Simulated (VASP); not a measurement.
# TiSi12N16 (a cell with a defect) in VASP: further runs

The runs below take TiSi12N16 (a cell with a defect) through single point, with PBE.

Everything below comes from runs of VASP 6.6.1. Logs are shortened: lines on timing, memory, paths and dates and some standing lists are left out, and cuts for length are marked.

### 1 The cell of the first run

The cell holds a defect, 29 atoms: a = 7.663 Å, b = 7.663 Å, c = 5.852 Å, α = 90.00°, β = 90.00°, γ = 120.00°.

### 2 Single point, PBE

Input file INCAR:

```
  ALGO = Normal
  EDIFF = 1E-6
  ENCUT = 520
  GGA = PE
  ISIF = 2
  ISMEAR = -1
  LASPH = T
  LCHARG = F
  LREAL = Auto
  LWAVE = F
  NBANDS = 90
  NELECT = 138.0
  NELM = 60
  PREC = Accurate
  SIGMA = 0.01
```

Input file KPOINTS:

```
Automatic mesh
0
Gamma
  1 1 1
  0.25 0.25 0.25
```

Input file POSCAR:

```
TiSi12N16
1.0
    7.6633883300      0.0000000000      0.0000000000
   -3.8316941700      6.6366889800      0.0000000000
    0.0000000000      0.0000000000      5.8522780000
Si N Ti
12 16 1
Direct
    0.2300256339      0.8229502718      0.3755910092
    0.4096202166      0.2354443616      0.1314976835
    0.8255542199      0.5898622057      0.1298747257
    0.1763857908      0.4074421761      0.3753536657
    0.5919711620      0.7691412111      0.3738081137
    0.7636203556      0.1731613465      0.1296098716
    0.2349943529      0.8257149034      0.8706240544
    0.4066338375      0.2297284089      0.6264266667
    0.8222424541      0.5914491416      0.6248766720
    0.1730755999      0.4090126881      0.8703438217
    0.5889658412      0.7634103414      0.8687193260
    0.7686161560      0.1759250740      0.6246405246
    0.3330327679      0.6667023290      0.3649023508
    0.6660179966      0.3324089778      0.1272495941
    0.9685016505      0.6658107700      0.3777925451
    0.2817709553      0.9699621331      0.1233348792
    0.6850040675      0.7149360192      0.1206673709
    0.3316901160      0.3016436368      0.3789867809
    0.0296311629      0.3142265678      0.1225227168
    0.6969574048      0.0294423922      0.3765822471
    0.3325901096      0.6664739019      0.8730103047
    0.6655816201      0.3321623187      0.6353182470
    0.9689928887      0.6846576680      0.8777084752
    0.3016710722      0.9694251184      0.6236497993
    0.6668675586      0.6971798760      0.6212237354
    0.3136525744      0.2839964334      0.8795525435
    0.0301255207      0.3331219840      0.6224304450
    0.7168910459      0.0289139661      0.8769012682
   -0.0006937917     -0.0005654928      0.0000324660
```

Potentials or basis: VASP PAW PBE potentials, release 64 (Si, N, Ti_sv).

Command:

```console
cat potpaw_PBE.64/Si/POTCAR potpaw_PBE.64/N/POTCAR potpaw_PBE.64/Ti_sv/POTCAR > POTCAR
mpirun -np 1 vasp_std > vasp.out
```

OUTCAR:

```text
EDIFF = 1E-6
   ENCUT = 520
   GGA = PE
   ISIF = 2
   ISMEAR = -1
   LASPH = T
   LREAL = Auto
   NELECT = 138.0
   NELM = 60
   PREC = Accurate

 ion  position               nearest neighbor table
   1  0.230  0.823  0.376-  13 1.73  24 1.75  15 1.75  16 1.78   7 2.90   7 2.96   4 3.00   5 3.00
                             3 3.05   8 3.08   9 3.08   2 3.09
   2  0.410  0.235  0.131-  14 1.72  18 1.74  16 1.76  26 1.77  29 2.84   8 2.90   8 2.96   3 2.98
                             6 2.98   4 3.05   1 3.09   7 3.13  10 3.13
   3  0.826  0.590  0.130-  14 1.72  15 1.73  17 1.76  23 1.77  29 2.83   9 2.90   9 2.96   2 2.98
                             6 2.98   1 3.05   5 3.10   7 3.12  11 3.13
   4  0.176  0.407  0.375-  13 1.73  27 1.74  18 1.74  19 1.78  10 2.90  10 2.96   5 3.00   1 3.00
                             2 3.05  12 3.08   8 3.09   6 3.10
   5  0.592  0.769  0.374-  13 1.73  20 1.74  25 1.75  17 1.78  11 2.90  11 2.96   4 3.00   1 3.00
                             6 3.05  12 3.08   9 3.09   3 3.10
   6  0.764  0.173  0.130-  14 1.72  20 1.73  19 1.77  28 1.77  29 2.83  12 2.90  12 2.96   2 2.98
                             3 2.98   5 3.05   4 3.10  10 3.12  11 3.13
   7  0.235  0.826  0.871-  21 1.72  24 1.73  23 1.77  16 1.77  29 2.83   1 2.90   1 2.96  11 2.98
                            10 2.98   8 3.05   9 3.10   3 3.12   2 3.13
   8  0.407  0.230  0.626-  22 1.73  24 1.74  18 1.75  26 1.78   2 2.90   2 2.96   9 3.00  12 3.00
                             7 3.05   1 3.08   4 3.09  10 3.10
   9  0.822  0.591  0.625-  22 1.73  15 1.74  25 1.74  23 1.78   3 2.90   3 2.96   8 3.00  12 3.00
[... 8 lines left out ...]
  14  0.666  0.332  0.127-   2 1.72   6 1.72   3 1.72
  15  0.969  0.666  0.378-   3 1.73   9 1.74   1 1.75
  16  0.282  0.970  0.123-   2 1.76   7 1.77   1 1.78
  17  0.685  0.715  0.121-   3 1.76  11 1.77   5 1.78
  18  0.332  0.302  0.379-   2 1.74   4 1.74   8 1.75
[... 8 lines left out ...]
  27  0.030  0.333  0.622-  10 1.73   4 1.74  12 1.75
  28  0.717  0.029  0.877-  11 1.76   6 1.77  12 1.78
  29  0.999  0.999  0.000-   7 2.83   6 2.83  10 2.83   3 2.83  11 2.84   2 2.84

  LATTYP: Found a hexagonal cell.
 ALAT       =     7.6633883300
 C/A-ratio  =     0.7636671597

  Lattice vectors:

 A1 = (   7.6633883300,   0.0000000000,   0.0000000000)
 A2 = (  -3.8316941700,   6.6366889800,   0.0000000000)
 A3 = (   0.0000000000,   0.0000000000,   5.8522780000)

Analysis of symmetry for initial positions (statically):
=====================================================================
 Subroutine PRICEL returns:
 Original cell was already a primitive cell.

 Routine SETGRP: Setting up the symmetry group for a
 hexagonal supercell.

 Subroutine GETGRP returns: Found  1 space group operations
 (whereof  1 operations were pure point group operations)
 out of a pool of 24 trial point group operations.

The static configuration has the point symmetry C_1 .

Analysis of symmetry for dynamics (positions and initial velocities):
=====================================================================
 Subroutine PRICEL returns:
 Original cell was already a primitive cell.

 Routine SETGRP: Setting up the symmetry group for a
 hexagonal supercell.

 Subroutine GETGRP returns: Found  1 space group operations
 (whereof  1 operations were pure point group operations)
 out of a pool of 24 trial point group operations.

The dynamic configuration has the point symmetry C_1 .

 Subroutine INISYM returns: Found  1 space group operations
 (whereof  1 operations are pure point group operations),
 and found     1 'primitive' translations

----------------------------------------------------------------------------------------

                                     Primitive cell

  volume of cell :     297.6441

  direct lattice vectors                    reciprocal lattice vectors
     7.663388330  0.000000000  0.000000000     0.130490582  0.075338772  0.000000000
    -3.831694170  6.636688980  0.000000000     0.000000000  0.150677545  0.000000000
     0.000000000  0.000000000  5.852278000     0.000000000  0.000000000  0.170873632

  length of vectors
     7.663388330  7.663388339  5.852278000     0.150677545  0.150677545  0.170873632

  position of ions in fractional coordinates (direct lattice)
     0.230025634  0.822950272  0.375591009
     0.409620217  0.235444362  0.131497684
     0.825554220  0.589862206  0.129874726
     0.176385791  0.407442176  0.375353666
     0.591971162  0.769141211  0.373808114
     0.763620356  0.173161347  0.129609872
[... 21 lines left out ...]
     0.716891046  0.028913966  0.876901268
     0.999306208  0.999434507  0.000032466

  ion indices of the primitive-cell ions
   primitive index   ion index
                 1           1
                 2           2
                 3           3
                 4           4
                 5           5
                 6           6
[... 21 lines left out ...]
                28          28
                29          29

----------------------------------------------------------------------------------------

 KPOINTS: Automatic mesh

Automatic generation of k-mesh.
 Grid dimensions read from file:
 generate k-points for:    1    1    1

 Generating k-lattice:

  Cartesian coordinates                     Fractional coordinates (reciprocal lattice)
     0.130490582  0.075338772  0.000000000     1.000000000  0.000000000  0.000000000
     0.000000000  0.150677545  0.000000000     0.000000000  1.000000000  0.000000000
     0.000000000  0.000000000  0.170873632     0.000000000  0.000000000  1.000000000

  Length of vectors
     0.150677545  0.150677545  0.170873632

  Shift w.r.t. Gamma in fractional coordinates (k-lattice)
     0.250000000  0.250000000  0.250000000

 Subroutine IBZKPT returns following result:
 ===========================================

 Found      6 irreducible k-points:

 Following reciprocal coordinates:
            Coordinates               Weight
  0.250000  0.250000  0.250000      2.000000
 -0.250000  0.500000  0.250000      2.000000
  0.500000  0.250000  0.250000      2.000000
 -0.250000 -0.250000  0.250000      2.000000
  0.250000  0.500000  0.250000      2.000000
  0.500000 -0.250000  0.250000      2.000000
   k-points           NKPTS =      6   k-points in BZ     NKDIM =      6   number of bands    NBANDS=     90
   number of dos      NEDOS =    301   number of ions     NIONS =     29
   total plane-waves  NPLWV = 172800
   dimension x,y,z NGX =    60 NGY =   60 NGZ =   48
   dimension x,y,z NGXF=   120 NGYF=  120 NGZF=   96
   ions per type =              12  16   1
   NGX,Y,Z   is equivalent  to a cutoff of  13.02, 13.02, 13.64 a.u.
   NGXF,Y,Z  is equivalent  to a cutoff of  26.03, 26.03, 27.27 a.u.
 SYSTEM =  unknown system
   PREC   = accura    normal or accurate (medium, high low for compatibility)
   ISTART =      0    job   : 0-new  1-cont  2-samecut
   ICHARG =      2    charge: 1-file 2-atom 10-const
   ISPIN  =      1    spin polarized calculation?
   LNONCOLLINEAR =      F non collinear calculations
   LSORBIT =      F    spin-orbit coupling
   LASPH  =      T    aspherical Exc in radial PAW
   ENCUT  =  520.0 eV  38.22 Ry    6.18 a.u.  14.25 14.25 10.88*2*pi/ulx,y,z
   NELM   =     60;   NELMIN=  2; NELMDL= -5     # of ELM steps
   EDIFF  = 0.1E-05   stopping-criterion for ELM
   LREAL  =      T    real-space projection
   EDIFFG = 0.1E-04   stopping-criterion for IOM
   NSW    =      0    number of steps for IOM
   IBRION =     -1    ionic relax: 0-MD 1-quasi-New 2-CG
   NFREE  =      0    steps in history (QN), initial steepest desc. (CG)
   ISIF   =      2    stress and relaxation
   ISYM   =      2    0-nonsym 1-usesym 2-fastsym
   POTIM  = 0.5000    time-step for ionic-motion
   TEBEG  =    0.0;   TEEND  =   0.0 temperature during run
   PSTRESS=    0.0 pullay stress
   NELECT =     138.0000    total number of electrons
   NUPDOWN=      -1.0000    fix difference up-down
   EMIN   =  10.00;   EMAX   =-10.00  energy-range for DOS
   EFERMI =   0.00;   METHOD = LEGACY
   ISMEAR =    -1;   SIGMA  =   0.01  broadening in eV -4-tet -1-fermi 0-gaus
   EFERMI_NEDOS =   21; number of points for ismear=-14 and -15
   IALGO  =     38    algorithm
   IMIX   =      4    mixing-type and parameters
     AMIX     =   0.40;   BMIX     =  1.00
     AMIX_MAG =   1.60;   BMIX_MAG =  1.00
  volume/ion in A,a.u.               =      10.26        69.26
  Fermi-wavevector in a.u.,A,eV,Ry     =   1.267074  2.394423 21.843847  1.605477
  Thomas-Fermi vector in A             =   2.400242
   LORBIT       =      0    0 simple, 1 ext, 2 COOP (PROOUT), +10 PAW based schemes
   GGA     = PE    functional components
   LHFCALC =     F    Hartree Fock is set to
   AEXX    =    0.0000 exact exchange contribution
   IVDW    =     0    specifies the selected vdW correction
   LEPSILON=     F    determine dielectric tensor
   LRPA    =     F    only Hartree local field effects (RPA)
 non-spin polarized calculation
  energy-cutoff  :      520.00
  volume of cell :      297.64
 maximum number of plane-waves:      8005
 NGX is ok and might be reduce to    60
   NGX = 29   NGY = 29   NGZ = 21

 number of electron     137.9999995 magnetization

 Free energy of the ion-electron system (eV)
  ---------------------------------------------------
  ext. energy  EPLUGINS =         0.00000000
  ---------------------------------------------------
  free energy    TOTEN  =      -252.55924077 eV

  energy without entropy =     -252.54354862  energy(sigma->0) =     -252.55139470

 E-fermi :   9.4138     XC(G=0): -11.0164

 val. band max:        9.3441299850   @ k =   0.5000   0.2500   0.2500
 cond. band min:       9.4140369091   @ k =  -0.2500   0.5000   0.2500
 fundamental gap:      0.0699069241
 Fermi energy:         9.4137580456

 k-point     1 :       0.2500    0.2500    0.2500
  band No.  band energies     occupation
      1     -48.3154      2.00000
      2     -24.7305      2.00000
      3     -24.5987      2.00000
      4     -24.5861      2.00000
      5     -10.2538      2.00000
      6      -9.7874      2.00000
[... 493 lines left out ...]
     80      12.9265      0.00000
     81      13.2097      0.00000
 [bands above 81 left out]

------------------------ aborting loop because EDIFF is reached ----------------------------------------

  FORCE on cell =-STRESS in cart. coord.  units (eV):
  Direction    XX          YY          ZZ          XY          YZ          ZX
  --------------------------------------------------------------------------------------
  -------------------------------------------------------------------------------------
  Total      -18.8663387    -18.5418130    -19.2282977      0.0498244     -0.5546438     -0.1435812
  in kB     -101.5549186    -99.8080413   -103.5032942      0.2681977     -2.9855717     -0.7728782
  external PRESSURE =    -101.6220847 kB  Pullay stress =       0.0000000 kB

 VOLUME and BASIS-vectors are now :
 -----------------------------------------------------------------------------
  energy-cutoff  :      520.00
  volume of cell :      297.64
      direct lattice vectors                 reciprocal lattice vectors
     7.663388330  0.000000000  0.000000000     0.130490582  0.075338772  0.000000000
    -3.831694170  6.636688980  0.000000000     0.000000000  0.150677545  0.000000000
     0.000000000  0.000000000  5.852278000     0.000000000  0.000000000  0.170873632

 POSITION                                       TOTAL-FORCE (eV/Angst)
 -----------------------------------------------------------------------------------
     -1.39052      5.46166      2.19806        -0.037549     -0.082196      0.033687
      2.23693      1.56257      0.76956        -0.127179      0.030659     -0.010141
      4.06637      3.91473      0.76006        -0.046215     -0.068329     -0.016804
     -0.20948      2.70407      2.19667         0.033090      0.041130     -0.020652
      1.58939      5.10455      2.18763         0.054720     -0.141731      0.008897
      5.18842      1.14922      0.75851         0.079255      0.060238     -0.075996
[... 21 lines left out ...]
      5.38302      0.19189      5.13187        -0.085537      0.083261      0.054571
      3.82854      6.63294      0.00019        -0.005775     -0.006089      0.002693
 -----------------------------------------------------------------------------------
    total drift:                               -0.008074     -0.013242      0.000505

  FREE ENERGIE OF THE ION-ELECTRON SYSTEM (eV)
  ---------------------------------------------------
  free  energy   TOTEN  =      -252.5592407720 eV

  energy  without entropy=     -252.5435486198  energy(sigma->0) =     -252.55139470
```

It took 6.1 min on 1 thread of Intel Xeon Platinum 8488C (Sapphire Rapids), shared host; peak memory 0.47 GiB.

Results:

```
Free energy   : -252.5592 eV
Largest force : 0.152 eV/Å
```

Forces on the atoms (eV/Å):
```
Si  -0.038 -0.082  0.034
Si  -0.127  0.031 -0.010
Si  -0.046 -0.068 -0.017
Si   0.033  0.041 -0.021
Si   0.055 -0.142  0.009
Si   0.079  0.060 -0.076
Si  -0.078 -0.058  0.078
Si  -0.053  0.141 -0.013
Si  -0.033 -0.046  0.018
Si   0.042  0.071  0.019
Si   0.131 -0.027  0.012
Si   0.034  0.084 -0.034
N   -0.045 -0.004  0.092
N    0.032  0.036 -0.086
N    0.104  0.085 -0.033
N    0.084 -0.083 -0.057
N    0.003  0.024  0.092
N    0.042  0.018 -0.041
N   -0.068 -0.092  0.010
N   -0.020  0.100  0.074
N   -0.032 -0.038  0.084
N    0.048  0.008 -0.092
N    0.068  0.093 -0.012
N    0.020 -0.098 -0.073
N   -0.040 -0.016  0.045
N   -0.001 -0.028 -0.093
N   -0.102 -0.086  0.033
N   -0.086  0.083  0.055
Ti  -0.006 -0.006  0.003
```

Caveat: the k points lie up to 0.54 Å⁻¹ apart; the cell carries a net charge on a neutralising background, which shifts energy and pressure; the cell is charged against a uniform background, so pressure and absolute levels hang on convention.

(Part 1 of 2 ends here.)
